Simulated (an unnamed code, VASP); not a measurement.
GaH3C2: VASP beside the unnamed code

File INCAR:

```
PREC = Accurate
ENCUT = 520
EDIFF = 1E-6
ISMEAR = 0
SIGMA = 0.1
LREAL = False
LASPH = True
NELM = 150
ALGO = Normal
ISIF = 2
LWAVE = False
LCHARG = False
ISPIN = 2
MAGMOM = 0 0 0 0 1 1
LORBIT = 11
GGA = PE
NBANDS = 25
```

The input KPOINTS:

```
Automatic mesh
0
Gamma
  6 6 8
```

File POSCAR:

```
GaH3C2
1.0
    4.6293242331      0.0000000000      0.0000000000
   -2.3146621166      4.0091123882      0.0000000000
    0.0000000000      0.0000000000      2.2180416730
Ga H C
1 3 2
Direct
    0.0000000000      0.0000000000      0.0000000000
    0.5000000000      0.0000000000      0.5000000000
    0.5000000000      0.5000000000      0.5000000000
    0.0000000000      0.5000000000      0.5000000000
    0.3333333333      0.6666666667      0.0000000000
    0.6666666667      0.3333333333      0.0000000000
```

Input for the unnamed code:

```yaml
crystal:
  lattice:
    - [4.6293242331, 0.0, 0.0]
    - [-2.3146621166, 4.0091123882, 0.0]
    - [0.0, 0.0, 2.218041673]
  atoms:
    - { symbol: Ga, position: [0.0, 0.0, 0.0] }
    - { symbol: H, position: [0.5, 0.0, 0.5] }
    - { symbol: H, position: [0.5, 0.5, 0.5] }
    - { symbol: H, position: [0.0, 0.5, 0.5] }
    - { symbol: C, position: [0.3333333333, 0.6666666667, 0.0], spin: 1.0 }
    - { symbol: C, position: [0.6666666667, 0.3333333333, 0.0], spin: 1.0 }
basis:
  ecutwfc: 420
kpoints:
  mp_grid: { grid: [6, 6, 8] }
hamiltonian:
  xc: pbe
scf:
  occupations: { method: gaussian, width: 0.1 }
  lower_state_search: "off"
output:
  forces: true
  stress: true
  eigenvalues: true
  populations: true
magnetization:
  spin_polarized: true
```

Change from the starting cell: species swapped into the TbCo3B2 type (P6/mmm, No. 191).

Alike in both runs: task single point; functional PBE; k mesh 6 × 6 × 8; occupations gaussian, width 0.1 eV; collinear spin.

|  | VASP | unnamed code |
| --- | --- | --- |
| version | VASP 6.6.1 | unnamed code |
| potentials or method | VASP PAW PBE potentials, release 64 (Ga_d, H, C) | scalar-relativistic, plane waves, PAW |
| plane-wave cutoff (eV) | 520 | 420 |
| valence electrons in the cell | 24 | 24 |

The unnamed code gave:

* gap on the k mesh at the Fermi level (eV): none
* pressure (GPa): 1.4
* traceless stress, the component that is largest in VASP (GPa): 4.53
* net moment per atom (μB): 0.00

Problem. Estimate VASP's values.

Solution. gap on the k mesh at the Fermi level (eV): none; pressure (GPa): 1.3; traceless stress, the component that is largest in VASP (GPa): 4.62; net moment per atom (μB): 0.00.

A gap of «none» marks a metal or a gap that the smearing closes. The functional is the same, so the differences come from potentials, cutoffs and numerics. The unnamed code's warnings: seeded moment not kept.

Run times:

- unnamed code: 5.6 s of wall time on 1 thread of an Intel Xeon Platinum 8375C (Ice Lake), started by `dft run input.yaml --threads 1 --pin off --max-ram 2048MiB --backend cpu --events-out ev --progress --plain --runs-dir out`.

Each time is that of a single run on a host shared with other jobs, which can slow it. A time includes anything else that the run computed. The unnamed code was a development build. These times show the scale of the cost.
